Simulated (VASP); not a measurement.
# SnO2 in VASP: a series of runs, part 2 of 2

VASP 6.6.1.

## (4) Single point, PBE

Input file INCAR:

```
  PREC = Accurate
  ENCUT = 520
  EDIFF = 1E-6
  ISMEAR = 0
  SIGMA = 0.05
  LREAL = False
  LASPH = True
  NELM = 80
  ALGO = Normal
  ISIF = 2
  LWAVE = False
  LCHARG = True
  GGA = PE
  LELF = True
  LVHAR = True
  NBANDS = 35
```

Input file KPOINTS:

```
regular mesh
0
Gamma
  6 6 8
```

Input file POSCAR:

```
SnO2
1.0
    4.7528685914      0.0000000000      0.0000000000
    0.0000000000      4.7528820433      0.0000000000
    0.0000000000      0.0000000000      3.3407913329
Sn O
2 4
Direct
    0.5000000000      0.5000000000      0.5000000000
    0.0000000000      0.0000000000      0.0000000000
    0.2992491604      0.2993070528      0.0000000000
    0.7992491604      0.2006929472      0.5000000000
    0.2007508396      0.7993070528      0.5000000000
    0.7007508396      0.7006929472      0.0000000000
```

Potentials or basis: VASP PAW PBE potentials, release 64 (Sn_d, O).

Started as:

```sh
$ cat potpaw_PBE.64/Sn_d/POTCAR potpaw_PBE.64/O/POTCAR > POTCAR
$ mpirun -np 1 vasp_std > vasp.out
```

OUTCAR:

```text
PREC = Accurate
   ENCUT = 520
   EDIFF = 1E-6
   ISMEAR = 0
   LREAL = False
   LASPH = True
   NELM = 80
   ISIF = 2
   GGA = PE

 ion  position               nearest neighbor table
   1  0.500  0.500  0.500-   4 2.01   5 2.01   3 2.15   6 2.15   3 2.15   6 2.15   2 3.75   2 3.75
                             2 3.75   2 3.75   2 3.75   2 3.75   2 3.75   2 3.75
   2  0.000  0.000  0.000-   3 2.01   6 2.01   5 2.15   4 2.15   4 2.15   5 2.15   1 3.75   1 3.75
                             1 3.75   1 3.75   1 3.75   1 3.75   1 3.75   1 3.75
   3  0.299  0.299  0.000-   2 2.01   1 2.15   1 2.15
   4  0.799  0.201  0.500-   1 2.01   2 2.15   2 2.15
   5  0.201  0.799  0.500-   1 2.01   2 2.15   2 2.15
   6  0.701  0.701  0.000-   2 2.01   1 2.15   1 2.15

  LATTYP: Found a simple tetragonal cell.
 ALAT       =     4.7528685914
 C/A-ratio  =     0.7029000000

  Lattice vectors:

 A1 = (   4.7528685914,   0.0000000000,   0.0000000000)
 A2 = (   0.0000000000,   4.7528820433,   0.0000000000)
 A3 = (   0.0000000000,   0.0000000000,   3.3407913329)

Analysis of symmetry for initial positions (statically):
=====================================================================
 Subroutine PRICEL returns:
 Original cell was already a primitive cell.

 Routine SETGRP: Setting up the symmetry group for a
 simple tetragonal supercell.

 Subroutine GETGRP returns: Found  8 space group operations
 (whereof  4 operations were pure point group operations)
 out of a pool of 16 trial point group operations.

The static configuration has the point symmetry C_2h.
 The point group associated with its full space group is D_2h.

Analysis of symmetry for dynamics (positions and initial velocities):
=====================================================================
 Subroutine PRICEL returns:
 Original cell was already a primitive cell.

 Routine SETGRP: Setting up the symmetry group for a
 simple tetragonal supercell.

 Subroutine GETGRP returns: Found  8 space group operations
 (whereof  4 operations were pure point group operations)
 out of a pool of 16 trial point group operations.

The dynamic configuration has the point symmetry C_2h.
 The point group associated with its full space group is D_2h.

 Subroutine INISYM returns: Found  8 space group operations
 (whereof  4 operations are pure point group operations),
 and found     1 'primitive' translations

----------------------------------------------------------------------------------------

                                     Primitive cell

  volume of cell :      75.4679

  direct lattice vectors                    reciprocal lattice vectors
     4.752868591  0.000000000  0.000000000     0.210399253  0.000000000  0.000000000
     0.000000000  4.752882043  0.000000000     0.000000000  0.210398657  0.000000000
     0.000000000  0.000000000  3.340791333     0.000000000  0.000000000  0.299330278

  length of vectors
     4.752868591  4.752882043  3.340791333     0.210399253  0.210398657  0.299330278

  position of ions in fractional coordinates (direct lattice)
     0.500000000  0.500000000  0.500000000
     0.000000000  0.000000000  0.000000000
     0.299249160  0.299307053  0.000000000
     0.799249160  0.200692947  0.500000000
     0.200750840  0.799307053  0.500000000
     0.700750840  0.700692947  0.000000000

  ion indices of the primitive-cell ions
[... 39 lines left out ...]
  0.333333  0.000000  0.000000      2.000000
  0.000000  0.333333  0.000000      2.000000
  0.500000  0.000000  0.000000      1.000000
[... 16 lines left out ...]
  0.000000  0.500000  0.125000      2.000000
  0.166667  0.166667  0.125000      8.000000
 [... further k-points ...]
   k-points           NKPTS =     80   k-points in BZ     NKDIM =     80   number of bands    NBANDS=     35
   number of dos      NEDOS =    301   number of ions     NIONS =      6
   total plane-waves  NPLWV =  36288
   dimension x,y,z NGX =    36 NGY =   36 NGZ =   28
   dimension x,y,z NGXF=    72 NGYF=   72 NGZF=   56
   ions per type =               2   4
   NGX,Y,Z   is equivalent  to a cutoff of  12.59, 12.59, 13.93 a.u.
   NGXF,Y,Z  is equivalent  to a cutoff of  25.18, 25.18, 27.87 a.u.
 SYSTEM =  unknown system
   PREC   = accura    normal or accurate (medium, high low for compatibility)
   ISTART =      0    job   : 0-new  1-cont  2-samecut
   ICHARG =      2    charge: 1-file 2-atom 10-const
   ISPIN  =      1    spin polarized calculation?
   LNONCOLLINEAR =      F non collinear calculations
   LSORBIT =      F    spin-orbit coupling
   LASPH  =      T    aspherical Exc in radial PAW
   ENCUT  =  520.0 eV  38.22 Ry    6.18 a.u.   8.84  8.84  6.21*2*pi/ulx,y,z
   NELM   =     80;   NELMIN=  2; NELMDL= -5     # of ELM steps
   EDIFF  = 0.1E-05   stopping-criterion for ELM
   LREAL  =      F    real-space projection
   EDIFFG = 0.1E-04   stopping-criterion for IOM
   NSW    =      0    number of steps for IOM
   IBRION =     -1    ionic relax: 0-MD 1-quasi-New 2-CG
   NFREE  =      0    steps in history (QN), initial steepest desc. (CG)
   ISIF   =      2    stress and relaxation
   ISYM   =      2    0-nonsym 1-usesym 2-fastsym
   POTIM  = 0.5000    time-step for ionic-motion
   TEBEG  =    0.0;   TEEND  =   0.0 temperature during run
   PSTRESS=    0.0 pullay stress
   NELECT =      52.0000    total number of electrons
   NUPDOWN=      -1.0000    fix difference up-down
   EMIN   =  10.00;   EMAX   =-10.00  energy-range for DOS
   EFERMI =   0.00;   METHOD = LEGACY
   ISMEAR =     0;   SIGMA  =   0.05  broadening in eV -4-tet -1-fermi 0-gaus
   EFERMI_NEDOS =   21; number of points for ismear=-14 and -15
   IALGO  =     38    algorithm
   IMIX   =      4    mixing-type and parameters
     AMIX     =   0.40;   BMIX     =  1.00
     AMIX_MAG =   1.60;   BMIX_MAG =  1.00
  volume/ion in A,a.u.               =      12.58        84.88
  Fermi-wavevector in a.u.,A,eV,Ry     =   1.445956  2.732461 28.446926  2.090790
  Thomas-Fermi vector in A             =   2.564080
   LORBIT       =      0    0 simple, 1 ext, 2 COOP (PROOUT), +10 PAW based schemes
   GGA     = PE    functional components
   LHFCALC =     F    Hartree Fock is set to
   AEXX    =    0.0000 exact exchange contribution
   IVDW    =     0    specifies the selected vdW correction
   LEPSILON=     F    determine dielectric tensor
   LRPA    =     F    only Hartree local field effects (RPA)
 non-spin polarized calculation
 Gauss-broadening in eV      SIGMA  =   0.05
  energy-cutoff  :      520.00
  volume of cell :       75.47
 maximum number of plane-waves:      2068
   NGX = 17   NGY = 17   NGZ = 13

 number of electron      52.0000011 magnetization

 Free energy of the ion-electron system (eV)
  ---------------------------------------------------
  ext. energy  EPLUGINS =         0.00000000
  ---------------------------------------------------
  free energy    TOTEN  =       -37.13263098 eV

  energy without entropy =      -37.13263098  energy(sigma->0) =      -37.13263098

 E-fermi :   5.7574     XC(G=0): -11.0035

 val. band max:        5.5477513657   @ k =   0.0000   0.0000   0.0000
 cond. band min:       5.9815396007   @ k =   0.0000   0.0000   0.0000
 fundamental gap:      0.4337882349
 Fermi energy:         5.7573603604

 k-point     1 :       0.0000    0.0000    0.0000
  band No.  band energies     occupation
      1     -15.5384      2.00000
      2     -14.7839      2.00000
      3     -14.6898      2.00000
      4     -14.6869      2.00000
      5     -14.6441      2.00000
      6     -14.6441      2.00000
[... 901 lines left out ...]
     34      17.4112      0.00000
     35      17.6161      0.00000

 [... further k-points ...]

------------------------ aborting loop because EDIFF is reached ----------------------------------------

  FORCE on cell =-STRESS in cart. coord.  units (eV):
  Direction    XX          YY          ZZ          XY          YZ          ZX
  --------------------------------------------------------------------------------------
  -------------------------------------------------------------------------------------
  Total        1.2420828      1.2443469     -3.5054847      0.0000000      0.0000000      0.0000000
  in kB       26.3693208     26.4173877    -74.4211646      0.0000000      0.0000000      0.0000000
  external PRESSURE =      -7.2114854 kB  Pullay stress =       0.0000000 kB

 VOLUME and BASIS-vectors are now :
 -----------------------------------------------------------------------------
  energy-cutoff  :      520.00
  volume of cell :       75.47
      direct lattice vectors                 reciprocal lattice vectors
     4.752868591  0.000000000  0.000000000     0.210399253  0.000000000  0.000000000
     0.000000000  4.752882043  0.000000000     0.000000000  0.210398657  0.000000000
     0.000000000  0.000000000  3.340791333     0.000000000  0.000000000  0.299330278

 POSITION                                       TOTAL-FORCE (eV/Angst)
 -----------------------------------------------------------------------------------
      2.37643      2.37644      1.67040         0.000000      0.000000      0.000000
      0.00000      0.00000      0.00000         0.000000      0.000000      0.000000
      1.42229      1.42257      0.00000         0.770555      0.770345      0.000000
      3.79873      0.95387      1.67040         0.770555     -0.770345      0.000000
      0.95414      3.79901      1.67040        -0.770555      0.770345      0.000000
      3.33058      3.33031      0.00000        -0.770555     -0.770345      0.000000
 -----------------------------------------------------------------------------------
    total drift:                                0.000000      0.000000      0.000000

  FREE ENERGIE OF THE ION-ELECTRON SYSTEM (eV)
  ---------------------------------------------------
  free  energy   TOTEN  =       -37.1326309837 eV

  energy  without entropy=      -37.1326309837  energy(sigma->0) =      -37.13263098
```

Wall time 4.1 min (1 thread of Oxide Virtual Turin-like, shared host); peak memory 0.26 GiB.

Results:

```yaml
Free_energy: -37.1326 eV
Pressure: -0.7 GPa
Largest_force: 1.090 eV/Å
Band_gap_on_the_k_mesh: 0.43 eV
```

Forces in eV/Å, atoms in the order of the input:
```
Sn   0.000  0.000  0.000
Sn   0.000  0.000  0.000
O    0.771  0.770  0.000
O    0.771 -0.770  0.000
O   -0.771  0.770  0.000
O   -0.771 -0.770  0.000
```

Stress tensor (GPa, compression positive):
```
 2.64  0.00  0.00
 0.00  2.64  0.00
 0.00  0.00 -7.44
```

Caveat: the stress differs along the axes, from -7 to 3 GPa; semilocal functionals underestimate gaps, and a narrow one can read as zero; spin-orbit coupling is left out, which moves the levels of the heavy elements; forces of over 1 eV/Å act on the atoms, so gaps and moduli don't describe the material at rest.

## (5) Summary

| cell | gap on the mesh (eV) | pressure (GPa) | largest force (eV/Å) |
| --- | --- | --- | --- |
| a = 4.802, b = 4.802, c = 3.272 Å, 6 atoms, atomic positions A | 0.47 | -0.5 | 1.00 |
| a = 4.753, b = 4.753, c = 3.341 Å, 6 atoms, atomic positions B | 0.53 | 17.4 | 6.72 |
| a = 4.753, b = 4.753, c = 3.341 Å, 6 atoms, atomic positions A | 0.43 | -0.7 | 1.09 |

Alike in all rows: task single point; level PBE; potentials or basis VASP PAW PBE potentials, release 64 (Sn_d, O); no spin polarisation; k mesh 6 × 6 × 8; cutoff (eV) 520; smearing gaussian 0.05 eV.

Caveats: semilocal functionals underestimate gaps, and a narrow one can read as zero; spin-orbit coupling is left out, which moves the levels of the heavy elements; forces of over 1 eV/Å act on the atoms, so gaps and moduli don't describe the material at rest (at least some runs); the cell stands under pressure (at least some runs); the stress differs along the axes, from -7 to 3 GPa (at least some runs).

Total energies depend on the potentials used, so only differences within one code and one set of settings carry meaning.
